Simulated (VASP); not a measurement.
Write the native input for VASP 6.6.1 that does the following.

```yaml
Task: single point
Functional: PBE
Potentials_or_basis: VASP PAW PBE potentials, release 64 (Co, Si)
Cutoff: 600 eV
k_mesh: 11 × 11 × 11
Occupations: fermi-dirac, width 0.1 eV
Spin: no spin polarisation
Dipole_correction: no
Further_INCAR_settings: ALGO = Normal; EDIFF = 1e-06; NBANDS = 16
```

The structure of CoSi2 (fluorite type) lies in POSCAR:

```
CoSi2
1.0
    0.0000000000      2.6252406358      2.6252406358
    2.6252406358      0.0000000000      2.6252406358
    2.6252406358      2.6252406358      0.0000000000
Co Si
1 2
Direct
    0.0000000000      0.0000000000      0.0000000000
    0.2500000000      0.2500000000      0.2500000000
    0.7500000000      0.7500000000      0.7500000000
```

The input as run:

INCAR

```
ALGO = Normal
EDIFF = 1E-6
ENCUT = 600
GGA = PE
GGA_COMPAT = F
ISIF = 2
ISMEAR = -1
LASPH = T
LCHARG = T
LELF = T
LREAL = F
LVHAR = T
LWAVE = F
NBANDS = 16
NELM = 120
PREC = Accurate
SIGMA = 0.1
```

KPOINTS

```
k-points
0
Gamma
  11 11 11
```

Potentials or basis: VASP PAW PBE potentials, release 64 (Co, Si).

Run with:

```console
$ cat potpaw_PBE.64/Co/POTCAR potpaw_PBE.64/Si/POTCAR > POTCAR
$ mpirun -np 1 vasp_std > vasp.out
```

It gave:

```json
{
  "Pressure": "12.6 GPa",
  "Band gap on the k mesh": "zero (an odd number of electrons rules out a gap without spin polarisation)"
}
```

Caveat: the cell stands under pressure; an odd number of electrons without spin polarisation forces a metal; a magnetic or distorted state may lie lower.

It used 48 s of CPU time on 1 thread of Intel Xeon 8481C, on a shared host.
